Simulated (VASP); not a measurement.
Write the native input for VASP 6.6.1 that does the following.

- Task: relaxation of cell and atoms
- Functional: PBE
- Potentials or basis: VASP PAW PBE potentials, release 64 (Hg)
- Cutoff: 500 eV
- k mesh: 6 × 4 × 4
- Occupations: gaussian, width 0.1 eV
- Spin: no spin polarisation
- Dipole correction: no
- Further INCAR settings: ALGO = Normal; EDIFF = 1e-07; IBRION = 2; EDIFFG = -0.04; NSW = 90; ISIF = 3

The structure of Hg lies in POSCAR:

```
Hg
1.0
    3.4257283800      0.0000000000      0.0000000000
    0.0000000000      4.4382743200      0.0000000000
    0.0000000000      0.0000000000      6.0632311100
Hg
2
Direct
    0.0000000000      0.0000000000      0.4540547200
    0.5000000000      0.5000000000      0.5459452800
```

The cell was generated, and may not be a known phase.

The input as run:

INCAR

```
SYSTEM = Hg
ALGO     = Normal         ! electronic algorithm
EDIFF    = 1E-7           ! SCF threshold, eV
EDIFFG   = -0.04          ! ionic threshold
ENCUT    = 500            ! plane-wave cutoff, eV
GGA      = PE             ! functional
GGA_COMPAT= .FALSE.      
IBRION   = 2              ! ionic algorithm
ISIF     = 3              ! what is computed and relaxed
ISMEAR   = 0              ! smearing method
LASPH    = .TRUE.         ! aspherical terms in the spheres
LCHARG   = .FALSE.        ! write CHGCAR
LREAL    = .FALSE.        ! projectors in reciprocal space
LWAVE    = .FALSE.        ! write WAVECAR
NELM     = 120            ! most SCF steps
NELMIN   = 4            
NSW      = 90             ! ionic steps
PREC     = Accurate       ! precision mode
SIGMA    = 0.1            ! smearing width, eV
```

KPOINTS

```
k-points
0
G
  6 4 4
  0 0 0
```

Potentials or basis: VASP PAW PBE potentials, release 64 (Hg).

Launch:

```console
$ cat potpaw_PBE.64/Hg/POTCAR > POTCAR
$ mpirun -np 1 vasp_std > vasp.out
```

Results of the run:

```json
{"Relaxed volume": "27.59 Å³/atom", "Relaxed cell": "a = 3.723 Å, b = 3.467 Å, c = 4.273 Å, α = 90.00°, β = 90.00°, γ = 90.00°", "Space group after relaxing (to 0.1 Å)": "Immm (No. 71)", "Pressure after relaxing": "0.0 GPa", "Largest force after relaxing": "0.030 eV/Å", "Band gap on the k mesh": "zero (bands 12 and 13 overlap by 2.40 eV)"}
```

Caveat: the volume moved by over 15 % at a fixed basis, so the end points are rough; the relaxation moved the vacuum too, so the length across it says nothing of the material; spin-orbit coupling is left out, which moves the levels of the heavy elements.

It took 17 min on 1 thread of Intel(R) Xeon(R) Platinum 8488C (Sapphire Rapids), on a shared host, peak memory 0.24 GiB.
